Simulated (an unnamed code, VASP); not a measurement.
## One calculation of Cu12H, two programs

```
Cu H
1.0
     5.03783    0.00000    0.00000
     0.00000    5.03783    0.00000
     0.00000    0.00000   20.66228
Cu H
12 1
Direct
  0.25000 0.25000 0.19359
  0.25000 0.75000 0.19359
  0.75000 0.25000 0.19359
  0.75000 0.75000 0.19359
  0.00000 0.00000 0.27979
  0.00000 0.50000 0.27979
  0.50000 0.00000 0.27979
  0.50000 0.50000 0.27979
  0.25000 0.25000 0.36599
  0.25000 0.75000 0.36599
  0.75000 0.25000 0.36599
  0.75000 0.75000 0.36599
  0.25000 0.50000 0.51603
```

Alike in both runs: task single point; functional PBE; dispersion D3(BJ); k mesh 5 × 5 × 1; occupations gaussian, width 0.1 eV; no spin polarisation.

```csv
,VASP,unnamed code
version,VASP 6.6.1,unnamed code
potentials or method,"VASP PAW PBE potentials, release 64 (Cu, H)","scalar-relativistic, plane waves, PAW"
plane-wave cutoff (eV),520,420
valence electrons in the cell,133,229
```

The unnamed code gave:

| Property | Result |
| --- | --- |
| gap on the k mesh at the Fermi level (eV) | none |
| rms of the force components (eV/Å) | 0.164 |

Task: What did VASP give for the same quantities?

Result: gap on the k mesh at the Fermi level (eV): none; rms of the force components (eV/Å): 0.169.

Atom by atom the forces differ by 0.015 eV/Å (rms over components). A gap of «none» marks a metal or a gap that the smearing closes. VASP's potentials hold 133 valence electrons a cell and the unnamed code's 229, so a difference there can come from the potentials and not from the codes.

Time and hardware:

- unnamed code: 38 s of wall time on 4 threads of an Arm Neoverse V1, started by `dft run input.yaml --threads 4 --pin off --max-ram 12288MiB --backend cpu --events-out ev --progress --plain --runs-dir out`.

Each time is that of a single run on a host shared with other jobs, which can slow it. A run may also have computed things that aren't shown. The unnamed code was a development build.
